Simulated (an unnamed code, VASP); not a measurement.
TaVN2: VASP beside the unnamed code

```
Ta V N
1.0
     3.04987    0.00000    0.00000
     0.00000    3.04987    0.00000
     0.00000    0.00000    4.29606
Ta V N
1 1 2
Direct
  0.00000 0.00000 0.00000
  0.50000 0.50000 0.50000
  0.50000 0.50000 0.00000
  0.00000 0.00000 0.50000
```

Alike in both runs: functional PBE; k mesh 9 × 9 × 6; occupations fermi-dirac, width 0.05 eV; collinear spin.

|  | VASP | unnamed code |
| --- | --- | --- |
| version | VASP 6.6.1 | unnamed code |
| potentials or method | VASP PAW PBE potentials, release 64 (Ta_pv, V_sv, N), cutoff 520 eV | all-electron LAPW, scalar-relativistic |
| task | single point | band structure |

The unnamed code gave:

```
gap on the k mesh at the Fermi level (eV)                     : none
pressure (GPa)                                                : -0.7
traceless stress, the component that is largest in VASP (GPa) : -0.14
net moment per atom (μB)                                      : 0.29
size of the moment on the site where the two differ most (μB) : 0.05
```

Problem. Estimate VASP's values.

Solution. gap on the k mesh at the Fermi level (eV): none; pressure (GPa): -0.1; traceless stress, the component that is largest in VASP (GPa): -0.13; net moment per atom (μB): 0.29; size of the moment on the site where the two differ most (μB): 0.06.

Site moments also hang on the region over which each program counts them. A gap of «none» marks a metal or a gap that the smearing closes. The unnamed code ran all-electron here, and VASP with PAW potentials.

Neither program's run includes spin-orbit coupling.

Time and hardware:

|  | VASP | unnamed code |
| --- | --- | --- |
| wall time | not given | 15 s |
| run on | 1 core | 4 threads |
| processor | Intel Xeon Platinum 8488C (Sapphire Rapids) | AMD EPYC 9R45 (Zen 5) |
| launch command | `mpirun -np 1 vasp_std > vasp.out` | `dft run input.yaml --threads 4 --pin off --max-ram 12288MiB --backend cpu --events-out ev --progress --plain --runs-dir out` |

Each run was timed once on a shared host, so it is rough. A run may also have computed things that aren't shown. The unnamed code was a development build.
